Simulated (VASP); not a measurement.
SnAs: single point with PBEsol

SnAs:

```
Sn As
1.0
     0.00000    2.85599    2.85599
     2.85599    0.00000    2.85599
     2.85599    2.85599    0.00000
Sn As
1 1
Direct
  0.00000 0.00000 0.00000
  0.50000 0.50000 0.50000
```

| Item | Value |
| --- | --- |
| Program | VASP 6.6.1 |
| Task | single point |
| Functional | PBEsol |
| Potentials or basis | VASP PAW PBE potentials, release 64 (Sn_d, As) |
| Cutoff | 400 eV |
| k mesh | 12 × 12 × 12 |
| Occupations | gaussian, width 0.1 eV |
| Spin | no spin polarisation |
| Dipole correction | no |
| k mesh for the DOS | 18 × 18 × 18 |
| Occupations for the DOS | tetrahedron |
| Further INCAR settings | ALGO = Normal; EDIFF = 1e-06; NBANDS = 16 |

The valence electrons inside the program's atomic spheres are Sn 12.19; As 2.74.

Levels at points of the mesh, in eV from the Fermi level:
```tsv
k point	band 7	band 8	band 9	band 10	band 11	band 12	band 13	band 14
(0.00, 0.00, 0.00)	-2.65	-1.11	-1.11	-1.11	5.48	5.48	5.48	5.99
(0.50, 0.00, 0.00)	-8.55	-0.63	-0.63	0.83	1.34	1.34	2.39	9.80
(0.50, 0.50, 0.00)	-5.89	-5.56	-3.34	-3.34	2.65	7.56	7.56	9.08
```

It took 81 s on 1 thread of Intel Xeon 8481C, with other jobs on the host, peak memory 0.23 GiB.

Caveat: spin-orbit coupling is left out, which moves the levels of the heavy elements; an odd number of electrons without spin polarisation forces a metal; a magnetic or distorted state may lie lower.
